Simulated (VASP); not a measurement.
# Cd2Se (P3m1) in VASP: further runs

The runs below take Cd2Se through single point, with PBEsol.

Program: VASP 6.6.1. These are calculated values, not measurements. Logs are shortened: lines on timing, memory, paths and dates and some standing lists are left out, and cuts for length are marked.

## Step 1: The cell of the first run

The structure is trigonal, space group P3m1 (No. 156). The conventional cell has a = 4.025 Å, b = 4.025 Å, c = 5.901 Å, α = 90.00°, β = 90.00°, γ = 120.00°. Within 3.5 Å of Cd (site symmetry 3m) lie 3 Se at 2.64 Å and 3 Cd at 3.12 Å. Cd (site symmetry 3m) has 2 Se at 2.56 to 3.35 Å and 3 Cd at 3.12 Å within 3.4 Å. Se (site symmetry 3m) has 5 Cd at 2.56 to 3.35 Å within 3.4 Å.

## Step 2: Single point, PBEsol (S replaced by Se, lengths x 1.023, strained)

INCAR

```
SYSTEM = Cd2Se
ALGO = Normal ; EDIFF = 1E-6
ENCUT = 520 ; GGA = PS
ISIF = 2 ; ISMEAR = 0
LASPH = .True. ; LCHARG = .False.
LREAL = .False. ; LWAVE = .False.
NBANDS = 22 ; NELM = 60
PREC = Accurate ; SIGMA = 0.01
```

KPOINTS

```
k-points
0
Gamma
  12 12 6
  0 0 0
```

POSCAR

```
Cd2Se
1.0
    4.0254496324      0.0000000000      0.0000000000
   -2.0127248162      3.4861416433      0.0000000000
    0.0000000000      0.0000000000      5.9012255655
Cd Se
2 1
Direct
    0.6666666700      0.3333333300      0.5787350000
    0.3333333300      0.6666666700      0.9327170000
    0.3333333300      0.6666666700      0.3657050000
```

Potentials or basis: VASP PAW PBE potentials, release 64 (Cd, Se).

The run is started by

```bash
cat potpaw_PBE.64/Cd/POTCAR potpaw_PBE.64/Se/POTCAR > POTCAR
mpirun -np 1 vasp_std > vasp.out
```

OUTCAR:

```text
SYSTEM = Cd2Se
   EDIFF = 1E-6
   ENCUT = 520
   GGA = PS
   ISIF = 2
   ISMEAR = 0
   LASPH = .True.
   LREAL = .False.
   NELM = 60
   PREC = Accurate

 ion  position               nearest neighbor table
   1  0.667  0.333  0.579-   3 2.64   3 2.64   3 2.64   2 3.12   2 3.12   2 3.12
   2  0.333  0.667  0.933-   3 2.56   1 3.12   1 3.12   1 3.12
   3  0.333  0.667  0.366-   2 2.56   1 2.64   1 2.64   1 2.64

  LATTYP: Found a hexagonal cell.
 ALAT       =     4.0254496324
 C/A-ratio  =     1.4659792332

  Lattice vectors:

 A1 = (   4.0254496324,   0.0000000000,   0.0000000000)
 A2 = (  -2.0127248162,   3.4861416433,   0.0000000000)
 A3 = (   0.0000000000,   0.0000000000,   5.9012255655)

Analysis of symmetry for initial positions (statically):
=====================================================================
 Subroutine PRICEL returns:
 Original cell was already a primitive cell.

 Routine SETGRP: Setting up the symmetry group for a
 hexagonal supercell.

 Subroutine GETGRP returns: Found  6 space group operations
 (whereof  6 operations were pure point group operations)
 out of a pool of 24 trial point group operations.

The static configuration has the point symmetry C_3v.

Analysis of symmetry for dynamics (positions and initial velocities):
=====================================================================
 Subroutine PRICEL returns:
 Original cell was already a primitive cell.

 Routine SETGRP: Setting up the symmetry group for a
 hexagonal supercell.

 Subroutine GETGRP returns: Found  6 space group operations
 (whereof  6 operations were pure point group operations)
 out of a pool of 24 trial point group operations.

The dynamic configuration has the point symmetry C_3v.

 Subroutine INISYM returns: Found  6 space group operations
 (whereof  6 operations are pure point group operations),
 and found     1 'primitive' translations

----------------------------------------------------------------------------------------

                                     Primitive cell

  volume of cell :      82.8136

  direct lattice vectors                    reciprocal lattice vectors
     4.025449632  0.000000000  0.000000000     0.248419454  0.143425039  0.000000000
    -2.012724816  3.486141643  0.000000000     0.000000000  0.286850077  0.000000000
     0.000000000  0.000000000  5.901225565     0.000000000  0.000000000  0.169456325

  length of vectors
     4.025449632  4.025449632  5.901225565     0.286850077  0.286850077  0.169456325

  position of ions in fractional coordinates (direct lattice)
     0.666666670  0.333333330  0.578735000
     0.333333330  0.666666670  0.932717000
     0.333333330  0.666666670  0.365705000

  ion indices of the primitive-cell ions
   primitive index   ion index
                 1           1
                 2           2
                 3           3

----------------------------------------------------------------------------------------

 KPOINTS: k-points

Automatic generation of k-mesh.
 Grid dimensions read from file:
 generate k-points for:   12   12    6

 Generating k-lattice:

  Cartesian coordinates                     Fractional coordinates (reciprocal lattice)
     0.020701621  0.011952087  0.000000000     0.083333333  0.000000000  0.000000000
     0.000000000  0.023904173  0.000000000     0.000000000  0.083333333  0.000000000
     0.000000000  0.000000000  0.028242721     0.000000000  0.000000000  0.166666667

  Length of vectors
     0.023904173  0.023904173  0.028242721

  Shift w.r.t. Gamma in fractional coordinates (k-lattice)
     0.000000000  0.000000000  0.000000000

 Subroutine IBZKPT returns following result:
 ===========================================

 Found    100 irreducible k-points:

 Following reciprocal coordinates:
            Coordinates               Weight
  0.000000  0.000000  0.000000      1.000000
  0.083333 -0.000000  0.000000      6.000000
  0.166667 -0.000000  0.000000      6.000000
  0.250000 -0.000000  0.000000      6.000000
  0.333333  0.000000  0.000000      6.000000
  0.416667  0.000000  0.000000      6.000000
[... 16 lines left out ...]
  0.166667 -0.000000  0.166667      6.000000
  0.000000  0.166667  0.166667      6.000000
 [... further k-points ...]
   k-points           NKPTS =    100   k-points in BZ     NKDIM =    100   number of bands    NBANDS=     22
   number of dos      NEDOS =    301   number of ions     NIONS =      3
   total plane-waves  NPLWV =  43200
   dimension x,y,z NGX =    30 NGY =   30 NGZ =   48
   dimension x,y,z NGXF=    60 NGYF=   60 NGZF=   96
   ions per type =               2   1
   NGX,Y,Z   is equivalent  to a cutoff of  12.39, 12.39, 13.52 a.u.
   NGXF,Y,Z  is equivalent  to a cutoff of  24.78, 24.78, 27.04 a.u.
 SYSTEM =  Cd2Se
   PREC   = accura    normal or accurate (medium, high low for compatibility)
   ISTART =      0    job   : 0-new  1-cont  2-samecut
   ICHARG =      2    charge: 1-file 2-atom 10-const
   ISPIN  =      1    spin polarized calculation?
   LNONCOLLINEAR =      F non collinear calculations
   LSORBIT =      F    spin-orbit coupling
   LASPH  =      T    aspherical Exc in radial PAW
   ENCUT  =  520.0 eV  38.22 Ry    6.18 a.u.   7.48  7.48 10.97*2*pi/ulx,y,z
   NELM   =     60;   NELMIN=  2; NELMDL= -5     # of ELM steps
   EDIFF  = 0.1E-05   stopping-criterion for ELM
   LREAL  =      F    real-space projection
   EDIFFG = 0.1E-04   stopping-criterion for IOM
   NSW    =      0    number of steps for IOM
   IBRION =     -1    ionic relax: 0-MD 1-quasi-New 2-CG
   NFREE  =      0    steps in history (QN), initial steepest desc. (CG)
   ISIF   =      2    stress and relaxation
   ISYM   =      2    0-nonsym 1-usesym 2-fastsym
   POTIM  = 0.5000    time-step for ionic-motion
   TEBEG  =    0.0;   TEEND  =   0.0 temperature during run
   PSTRESS=    0.0 pullay stress
   NELECT =      30.0000    total number of electrons
   NUPDOWN=      -1.0000    fix difference up-down
   EMIN   =  10.00;   EMAX   =-10.00  energy-range for DOS
   EFERMI =   0.00;   METHOD = LEGACY
   ISMEAR =     0;   SIGMA  =   0.01  broadening in eV -4-tet -1-fermi 0-gaus
   EFERMI_NEDOS =   21; number of points for ismear=-14 and -15
   IALGO  =     38    algorithm
   IMIX   =      4    mixing-type and parameters
     AMIX     =   0.40;   BMIX     =  1.00
     AMIX_MAG =   1.60;   BMIX_MAG =  1.00
  volume/ion in A,a.u.               =      27.60       186.28
  Fermi-wavevector in a.u.,A,eV,Ry     =   1.167028  2.205364 18.530522  1.361955
  Thomas-Fermi vector in A             =   2.303534
   LORBIT       =      0    0 simple, 1 ext, 2 COOP (PROOUT), +10 PAW based schemes
   GGA     = PS    functional components
   LHFCALC =     F    Hartree Fock is set to
   AEXX    =    0.0000 exact exchange contribution
   IVDW    =     0    specifies the selected vdW correction
   LEPSILON=     F    determine dielectric tensor
   LRPA    =     F    only Hartree local field effects (RPA)
 non-spin polarized calculation
 Gauss-broadening in eV      SIGMA  =   0.01
  energy-cutoff  :      520.00
  volume of cell :       82.81
 maximum number of plane-waves:      2254
 NGX is ok and might be reduce to    30

 number of electron      30.0000000 magnetization

 Free energy of the ion-electron system (eV)
  ---------------------------------------------------
  ext. energy  EPLUGINS =         0.00000000
  ---------------------------------------------------
  free energy    TOTEN  =        -6.57737201 eV

  energy without entropy =       -6.57737198  energy(sigma->0) =       -6.57737199

 E-fermi :   1.3182     XC(G=0):  -9.4608

 val. band max:        1.2889295056   @ k =   0.1667   0.0833   0.5000
 cond. band min:       1.3462403870   @ k =   0.5000  -0.0000   0.1667
 fundamental gap:      0.0573108815
 Fermi energy:         1.3181580958

 k-point     1 :       0.0000    0.0000    0.0000
  band No.  band energies     occupation
      1     -11.9380      2.00000
      2      -7.2191      2.00000
      3      -7.2191      2.00000
      4      -7.1759      2.00000
      5      -7.1759      2.00000
      6      -7.0623      2.00000
[... 14 lines left out ...]
     21       9.1070      0.00000
     22      10.5592      0.00000

 k-point     2 :       0.0833   -0.0000    0.0000
  band No.  band energies     occupation
      1     -11.9132      2.00000
      2      -7.2227      2.00000
      3      -7.2194      2.00000
      4      -7.1726      2.00000
      5      -7.1614      2.00000
      6      -7.0423      2.00000
[... 14 lines left out ...]
     21       9.0963      0.00000
     22      10.8185      0.00000

 k-point     3 :       0.1667   -0.0000    0.0000
  band No.  band energies     occupation
      1     -11.8445      2.00000
      2      -7.2292      2.00000
      3      -7.2225      2.00000
      4      -7.1619      2.00000
      5      -7.1203      2.00000
      6      -7.0035      2.00000
[... 14 lines left out ...]
     21       9.1253      0.00000
     22      10.1835      0.00000

 k-point     4 :       0.2500   -0.0000    0.0000
  band No.  band energies     occupation
      1     -11.7491      2.00000
      2      -7.2321      2.00000
      3      -7.2311      2.00000
      4      -7.1461      2.00000
      5      -7.0605      2.00000
      6      -7.0022      2.00000
[... 14 lines left out ...]
     21       9.0924      0.00000
     22       9.6464      0.00000

 k-point     5 :       0.3333    0.0000    0.0000
  band No.  band energies     occupation
      1     -11.6517      2.00000
      2      -7.2432      2.00000
      3      -7.2273      2.00000
      4      -7.1329      2.00000
      5      -7.0093      2.00000
      6      -6.9939      2.00000
[... 417 lines left out ...]
 k-point    22 :       0.0000    0.0833    0.1667
  band No.  band energies     occupation
      1     -11.8890      2.00000
      2      -7.2529      2.00000
      3      -7.2291      2.00000
      4      -7.1881      2.00000
      5      -7.1732      2.00000
      6      -7.1631      2.00000
[... 14 lines left out ...]
     21       9.1135      0.00000
     22      10.6035      0.00000

 k-point    23 :       0.1667   -0.0000    0.1667
  band No.  band energies     occupation
      1     -11.8209      2.00000
      2      -7.2782      2.00000
      3      -7.2193      2.00000
      4      -7.1779      2.00000
      5      -7.1330      2.00000
      6      -7.1023      2.00000
[... 14 lines left out ...]
     21       9.0260      0.00000
     22       9.6704      0.00000

 k-point    24 :       0.0000    0.1667    0.1667
  band No.  band energies     occupation
      1     -11.8209      2.00000
      2      -7.2667      2.00000
      3      -7.2257      2.00000
      4      -7.1697      2.00000
      5      -7.1357      2.00000
      6      -7.1248      2.00000
[... 14 lines left out ...]
     21       9.3952      0.00000
     22       9.9770      0.00000

 [... further k-points ...]

------------------------ aborting loop because EDIFF is reached ----------------------------------------

  FORCE on cell =-STRESS in cart. coord.  units (eV):
  Direction    XX          YY          ZZ          XY          YZ          ZX
  --------------------------------------------------------------------------------------
  -------------------------------------------------------------------------------------
  Total        0.0051050      0.0051050      0.0898498      0.0000000      0.0000000      0.0000000
  in kB        0.0987650      0.0987650      1.7383052      0.0000000      0.0000000      0.0000000
  external PRESSURE =       0.6452784 kB  Pullay stress =       0.0000000 kB

 VOLUME and BASIS-vectors are now :
 -----------------------------------------------------------------------------
  energy-cutoff  :      520.00
  volume of cell :       82.81
      direct lattice vectors                 reciprocal lattice vectors
     4.025449632  0.000000000  0.000000000     0.248419454  0.143425039  0.000000000
    -2.012724816  3.486141643  0.000000000     0.000000000  0.286850077  0.000000000
     0.000000000  0.000000000  5.901225565     0.000000000  0.000000000  0.169456325

 POSITION                                       TOTAL-FORCE (eV/Angst)
 -----------------------------------------------------------------------------------
      2.01272      1.16205      3.41525         0.000000      0.000000      0.431298
     -0.00000      2.32409      5.50417        -0.000000      0.000000     -0.524202
     -0.00000      2.32409      2.15811        -0.000000     -0.000000      0.092904
 -----------------------------------------------------------------------------------
    total drift:                                0.000009     -0.000005      0.000823

  FREE ENERGIE OF THE ION-ELECTRON SYSTEM (eV)
  ---------------------------------------------------
  free  energy   TOTEN  =        -6.5773720067 eV

  energy  without entropy=       -6.5773719767  energy(sigma->0) =       -6.57737199
```

Run time: 73 s. Hardware: 1 thread of AMD EPYC 9R45 (Zen 5), shared host; peak memory 0.28 GiB.

What came out:

- Free energy: -6.5774 eV
- Pressure: 0.1 GPa
- Largest force: 0.524 eV/Å
- Band gap on the k mesh: 0.06 eV (least direct gap 0.44 eV)

Forces in eV/Å, atoms in the order of the input:
```
Cd   0.000  0.000  0.431
Cd   0.000  0.000 -0.524
Se   0.000  0.000  0.093
```

Levels at points of the mesh, in eV from the valence-band top:
| k point | band 12 | band 13 | band 14 | band 15 | band 16 | band 17 | band 18 | band 19 |
| --- | --- | --- | --- | --- | --- | --- | --- | --- |
| (0.00, 0.00, 0.00) | -4.61 | -3.90 | -0.59 | -0.59 | 2.81 | 5.16 | 6.34 | 6.34 |
| (0.50, 0.00, 0.00) | -4.78 | -3.15 | -1.62 | -1.50 | 0.44 | 2.68 | 4.21 | 5.58 |
| (0.00, 0.00, 0.50) | -6.08 | -0.49 | -0.49 | -0.13 | 0.84 | 4.32 | 5.92 | 5.92 |
| (0.50, 0.00, 0.50) | -4.40 | -3.95 | -1.39 | -1.16 | 1.65 | 2.94 | 4.11 | 5.34 |

Caveat: the cell differs from its parent crystal (S replaced by Se, lengths x 1.023, strained); the PAW data sets were made with another functional, which shifts forces and pressure a little. A k mesh can miss the band edges.

## Step 3: Single point, PBEsol (S replaced by Se, lengths x 1.023, strained)

INCAR

```
SYSTEM = Cd2Se
PREC     = Accurate       ! precision mode
ENCUT    = 500            ! plane-wave cutoff, eV
EDIFF    = 1E-6           ! SCF threshold, eV
ISMEAR   = 0              ! smearing method
SIGMA    = 0.1            ! smearing width, eV
LREAL    = .False.        ! projectors in reciprocal space
LASPH    = .True.         ! aspherical terms in the spheres
NELM     = 120            ! most SCF steps
ALGO     = Normal         ! electronic algorithm
ISIF     = 2              ! what is computed and relaxed
LWAVE    = .False.        ! write WAVECAR
LCHARG   = .False.        ! write CHGCAR
GGA      = PS             ! functional
NBANDS   = 22             ! bands
GGA_COMPAT= .False.
```

KPOINTS

```
Automatic mesh
0
Gamma
  6 6 4
  0 0 0
```

POSCAR is that of step 2.

Potentials or basis: VASP PAW PBE potentials, release 64 (Cd, Se).

The run is started by

```bash
cat potpaw_PBE.64/Cd/POTCAR potpaw_PBE.64/Se/POTCAR > POTCAR
mpirun -np 1 vasp_std > vasp.out
```

Wall time 30 s (1 thread of Intel Xeon 8481C, shared host); peak memory 0.21 GiB.

The run converged. Its results:

- Free energy: -6.5526 eV
- Pressure: 0.0 GPa
- Largest force: 0.531 eV/Å
- Band gap on the k mesh: 0.10 eV (least direct gap 0.47 eV)

Forces on the atoms (eV/Å):
```
Cd   0.000  0.000  0.444
Cd   0.000  0.000 -0.531
Se   0.000  0.000  0.086
```

Stress tensor (GPa, compression positive):
```
-0.08  0.00  0.00
 0.00 -0.08  0.00
 0.00  0.00  0.10
```

Levels at points of the mesh, in eV from the valence-band top:
```csv
k point,band 11,band 12,band 13,band 14,band 15,band 16,band 17,band 18,band 19,band 20
"(0.00, 0.00, 0.00)",-7.88,-4.61,-3.90,-0.59,-0.59,2.81,5.16,6.34,6.34,7.81
"(0.50, 0.00, 0.00)",-7.72,-4.78,-3.15,-1.62,-1.50,0.45,2.68,4.22,5.58,7.30
"(0.00, 0.00, 0.50)",-7.89,-6.08,-0.49,-0.49,-0.13,0.84,4.32,5.92,5.92,7.47
"(0.50, 0.00, 0.50)",-7.75,-4.40,-3.95,-1.39,-1.15,1.64,2.94,4.11,5.34,6.03
```

Caveat: the cell differs from its parent crystal (S replaced by Se, lengths x 1.023, strained); the PAW data sets were made with another functional, which shifts forces and pressure a little.
